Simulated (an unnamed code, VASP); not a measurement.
One calculation of BaTe, two programs

```
Ba Te
1.0
     0.00000    3.47137    3.45402
     3.47137    0.00000    3.45402
     3.47137    3.47137    0.00000
Ba Te
1 1
Direct
  0.00000 0.00000 0.00000
  0.50000 0.50000 0.50000
```

Change from the starting cell: z stretched by -0.5 %, x and y held.

Alike in both runs: task single point; functional PBEsol; k mesh 6 × 6 × 6; non-collinear spin, spin-orbit coupling.

|  | VASP | unnamed code |
| --- | --- | --- |
| version | VASP 6.6.1 | unnamed code |
| potentials or method | VASP PAW PBE potentials, release 64 (Ba_sv, Te), cutoff 520 eV | all-electron LAPW |
| occupations | gaussian, width 0.01 eV | fixed |

The unnamed code gave:

| Quantity | Value |
| --- | --- |
| pressure (GPa) | 0.1 |
| traceless stress, the component that is largest in VASP (GPa) | 0.24 |

Question: Estimate VASP's values.

Answer: Pressure (GPa): 0.5; traceless stress, the component that is largest in VASP (GPa): 0.25.

VASP's potentials were made for PBE, not for PBEsol. The unnamed code ran all-electron here, and VASP with PAW potentials.

Time and hardware:

- unnamed code: 101 s of wall time on 1 thread of an Arm Neoverse V1, started by `dft run input.yaml --threads 1 --pin off --max-ram 3072MiB --backend cpu --events-out ev --progress --plain --runs-dir out`.

Each run was timed once on a shared host, so it is rough. A time includes anything else that the run computed. The unnamed code was a development build.
